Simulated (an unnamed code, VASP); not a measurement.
**WSe2: VASP beside the unnamed code**

```
W Se
1.0
     3.31785    0.00000    0.00000
    -1.65893    2.87335    0.00000
     0.00000    0.00000   24.06852
W Se
2 4
Direct
  0.66667 0.33333 0.14154
  0.33333 0.66667 0.85846
  0.33333 0.66667 0.21059
  0.66667 0.33333 0.92756
  0.33333 0.66667 0.07244
  0.66667 0.33333 0.78941
```

Alike in both runs: task relaxation of cell and atoms; functional PBE; dispersion D3(BJ); k mesh 12 × 12 × 1; occupations gaussian, width 0.02 eV; no spin polarisation.

|  | VASP | unnamed code |
| --- | --- | --- |
| version | VASP 6.6.1 | unnamed code |
| potentials or method | VASP PAW PBE potentials, release 64 (W_sv, Se) | scalar-relativistic, plane waves, PAW |
| plane-wave cutoff (eV) | 600 | 420 |
| valence electrons in the cell | 52 | 92 |

```tsv
	VASP	unnamed code	unnamed code less VASP
gap on the k mesh at the Fermi level, each at its own relaxed structure (eV)	1.27	0.97	-0.307
relaxed volume (Å³/atom)	35.69	20.12	-15.570
relaxed length of the cell vector where the two differ most in proportion (Å)	22.925	12.969	-9.9562
```

One of these differences is far larger than is usual between the two programs; its cause wasn't traced. VASP's potentials hold 52 valence electrons a cell and the unnamed code's 92, so a difference there can come from the potentials and not from the codes.

Neither program's run includes spin-orbit coupling.

Cost of the runs:

|  | VASP | unnamed code |
| --- | --- | --- |
| wall time | not given | 269 s |
| run on | 1 core | 2 threads |
| processor | AMD EPYC 9R45 (Zen 5) | Arm Neoverse V1 |
| launch command | `mpirun -np 1 vasp_std > vasp.out` | `dft run input.yaml --threads 2 --pin off --max-ram 5120MiB --backend cpu --events-out ev --progress --plain --runs-dir out` |

Each run was timed once on a host shared with other jobs, which can slow it. The unnamed code's time covers its whole relaxation, of 35 steps. The unnamed code was a development build.
